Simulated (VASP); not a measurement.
# KBr (Fm-3m) in VASP: notebook, part 2 of 2

VASP 6.6.1.

## Step 6: Single point, PBEsol

This run uses another cell than the first one, of 31.77 Å³/atom.

The input, INCAR:

```
  PREC = Accurate
  ENCUT = 520
  EDIFF = 1E-6
  ISMEAR = 0
  SIGMA = 0.01
  LREAL = F
  LASPH = T
  NELM = 100
  ALGO = Normal
  ISIF = 2
  LWAVE = F
  LCHARG = F
  GGA = PS
  NBANDS = 15
```

The input, KPOINTS:

```
regular mesh
0
Gamma
  6 6 6
```

The input, POSCAR:

```
KBr
1.0
    0.0000000000      3.1671755232      3.1671755232
    3.1671755232      0.0000000000      3.1671755232
    3.1671755232      3.1671755232      0.0000000000
K Br
1 1
Direct
    0.0000000000      0.0000000000      0.0000000000
    0.5000000000      0.5000000000      0.5000000000
```

Potentials or basis: VASP PAW PBE potentials, release 64 (K_sv, Br).

Run with:

```sh
cat potpaw_PBE.64/K_sv/POTCAR potpaw_PBE.64/Br/POTCAR > POTCAR
mpirun -np 1 vasp_std > vasp.out
```

OUTCAR:

```text
PREC = Accurate
   ENCUT = 520
   EDIFF = 1E-6
   ISMEAR = 0
   LREAL = F
   LASPH = T
   NELM = 100
   ISIF = 2
   GGA = PS

 ion  position               nearest neighbor table
   1  0.000  0.000  0.000-   2 3.17   2 3.17   2 3.17   2 3.17   2 3.17   2 3.17
   2  0.500  0.500  0.500-   1 3.17   1 3.17   1 3.17   1 3.17   1 3.17   1 3.17

  LATTYP: Found a face centered cubic cell.
 ALAT       =     6.3343510464

  Lattice vectors:

 A1 = (   0.0000000000,   3.1671755232,   3.1671755232)
 A2 = (   3.1671755232,   0.0000000000,   3.1671755232)
 A3 = (   3.1671755232,   3.1671755232,   0.0000000000)

Analysis of symmetry for initial positions (statically):
=====================================================================
 Subroutine PRICEL returns:
 Original cell was already a primitive cell.

 Routine SETGRP: Setting up the symmetry group for a
 face centered cubic supercell.

 Subroutine GETGRP returns: Found 48 space group operations
 (whereof 48 operations were pure point group operations)
 out of a pool of 48 trial point group operations.

[... 165 lines left out ...]
      3     -12.2239      2.00000
      4     -12.2239      2.00000
      5     -12.2239      2.00000
      6      -1.2943      2.00000
      7      -1.2943      2.00000
      8      -1.2943      2.00000
      9       3.3108      0.00000
     10       6.2098      0.00000
     11       6.2098      0.00000
     12       6.2098      0.00000
     13       7.1372      0.00000
     14       7.1372      0.00000
[... 257 lines left out ...]
      2     -13.7274      2.00000
      3     -12.3578      2.00000
      4     -12.3096      2.00000
      5     -12.1467      2.00000
      6      -2.1411      2.00000
      7      -1.9045      2.00000
      8      -1.8349      2.00000
      9       5.1304      0.00000
     10       7.0162      0.00000
     11       7.1718      0.00000
     12       8.3436      0.00000
     13       9.0068      0.00000
     14       9.8870      0.00000
     15      10.5757      0.00000

------------------------ aborting loop because EDIFF is reached ----------------------------------------

  FORCE on cell =-STRESS in cart. coord.  units (eV):
  Direction    XX          YY          ZZ          XY          YZ          ZX
  --------------------------------------------------------------------------------------
  -------------------------------------------------------------------------------------
  Total        0.8253781      0.8253781      0.8253781      0.0000000      0.0000000      0.0000000
  in kB       20.8121595     20.8121595     20.8121595      0.0000000      0.0000000      0.0000000
  external PRESSURE =      20.8121595 kB  Pullay stress =       0.0000000 kB

 VOLUME and BASIS-vectors are now :
 -----------------------------------------------------------------------------
  energy-cutoff  :      520.00
  volume of cell :       63.54
      direct lattice vectors                 reciprocal lattice vectors
     0.000000000  3.167175523  3.167175523    -0.157869369  0.157869369  0.157869369
     3.167175523  0.000000000  3.167175523     0.157869369 -0.157869369  0.157869369
     3.167175523  3.167175523  0.000000000     0.157869369  0.157869369 -0.157869369

 POSITION                                       TOTAL-FORCE (eV/Angst)
 -----------------------------------------------------------------------------------
      0.00000      0.00000      0.00000        -0.000000     -0.000000     -0.000000
      3.16718      3.16718      3.16718         0.000000      0.000000      0.000000
 -----------------------------------------------------------------------------------
    total drift:                                0.000000      0.000000      0.000000

  FREE ENERGIE OF THE ION-ELECTRON SYSTEM (eV)
  ---------------------------------------------------
  free  energy   TOTEN  =        -6.4186095401 eV

  energy  without entropy=       -6.4186095401  energy(sigma->0) =       -6.41860954
```

OSZICAR:

```text
N       E                     dE             d eps       ncg     rms          rms(c)
DAV:   1     0.100034218426E+03    0.10003E+03   -0.68953E+03   480   0.949E+02
DAV:   2    -0.719267193909E+00   -0.10075E+03   -0.91158E+02   620   0.239E+02
DAV:   3    -0.632207730614E+01   -0.56028E+01   -0.55749E+01   648   0.485E+01
DAV:   4    -0.656450650368E+01   -0.24243E+00   -0.24237E+00   693   0.851E+00
DAV:   5    -0.656634778366E+01   -0.18413E-02   -0.18412E-02   655   0.878E-01    0.392E+00
DAV:   6    -0.642379015722E+01    0.14256E+00   -0.17545E-01   592   0.228E+00    0.291E+00
DAV:   7    -0.641284087770E+01    0.10949E-01   -0.86811E-02   620   0.170E+00    0.126E+00
DAV:   8    -0.641803378143E+01   -0.51929E-02   -0.93077E-03   547   0.760E-01    0.141E-01
DAV:   9    -0.641830076942E+01   -0.26699E-03   -0.23082E-04   648   0.947E-02    0.746E-02
DAV:  10    -0.641860323694E+01   -0.30247E-03   -0.32530E-04   494   0.102E-01    0.192E-02
DAV:  11    -0.641860834866E+01   -0.51117E-05   -0.11358E-05   658   0.228E-02    0.481E-03
DAV:  12    -0.641860950130E+01   -0.11526E-05   -0.23802E-06   493   0.106E-02    0.463E-03
DAV:  13    -0.641860954009E+01   -0.38790E-07   -0.11836E-07   352   0.227E-03
   1 F= -.64186095E+01 E0= -.64186095E+01  d E =-.285714E-64
```

stdout:

```text
POSCAR found type information on POSCAR K Br
 POSCAR found :  2 types and       2 ions
 scaLAPACK will be used
 -----------------------------------------------------------------------------
|                                                                             |
|                                                                             |
|     You enforced a specific xc type in the INCAR file but a different       |
|     I HOPE YOU KNOW WHAT YOU ARE DOING!                                     |
|                                                                             |
 -----------------------------------------------------------------------------

 LDA part: xc-table for (Slater+PW92), standard interpolation
 POSCAR, INCAR and KPOINTS ok, starting setup
 FFT: planning ... GRIDC
 FFT: planning ... GRID_SOFT
 FFT: planning ... GRID
 WAVECAR not read
 entering main loop
```

Run time: 16 s. Hardware: 1 thread of Intel Xeon Platinum 8488C (Sapphire Rapids), shared host; peak memory 0.2 GiB.

Results:

* Free energy: -6.4186 eV
* Pressure: 2.1 GPa
* Band gap on the k mesh: 4.61 eV

Levels at points of the mesh, in eV from the valence-band top:
| k point | band 4 | band 5 | band 6 | band 7 | band 8 | band 9 | band 10 | band 11 | band 12 | band 13 |
| --- | --- | --- | --- | --- | --- | --- | --- | --- | --- | --- |
| (0.00, 0.00, 0.00) | -10.93 | -10.93 | 0.00 | 0.00 | 0.00 | 4.61 | 7.50 | 7.50 | 7.50 | 8.43 |
| (0.50, 0.00, 0.00) | -10.94 | -10.61 | -1.48 | -0.46 | -0.46 | 6.67 | 8.55 | 10.02 | 10.02 | 10.35 |
| (0.50, 0.50, 0.00) | -10.99 | -10.99 | -0.96 | -0.33 | -0.33 | 5.55 | 7.54 | 9.51 | 10.03 | 10.07 |

Caveat: the PAW data sets were made with another functional, which shifts forces and pressure a little.

## Step 7: Summary

```csv
cell,gap on the mesh (eV),pressure (GPa)
"a = 4.082 Å, angles 60.0°, 2 atoms",4.78,15.3
"a = 4.185 Å, angles 60.0°, 2 atoms",5.04,10.2
"a = 4.267 Å, angles 60.0°, 2 atoms",5.07,7.2
"a = 4.378 Å, angles 60.0°, 2 atoms",4.81,4.1
"a = 4.479 Å, angles 60.0°, 2 atoms",4.61,2.1
```

Alike in all rows: task single point; level PBEsol; potentials or basis VASP PAW PBE potentials, release 64 (K_sv, Br); no spin polarisation; k mesh 6 × 6 × 6; cutoff (eV) 520; smearing gaussian 0.01 eV.

Caveats: the PAW data sets were made with another functional, which shifts forces and pressure a little; the cell stands under pressure (at least some runs).

Absolute energies hang on the potentials; compare differences alone.
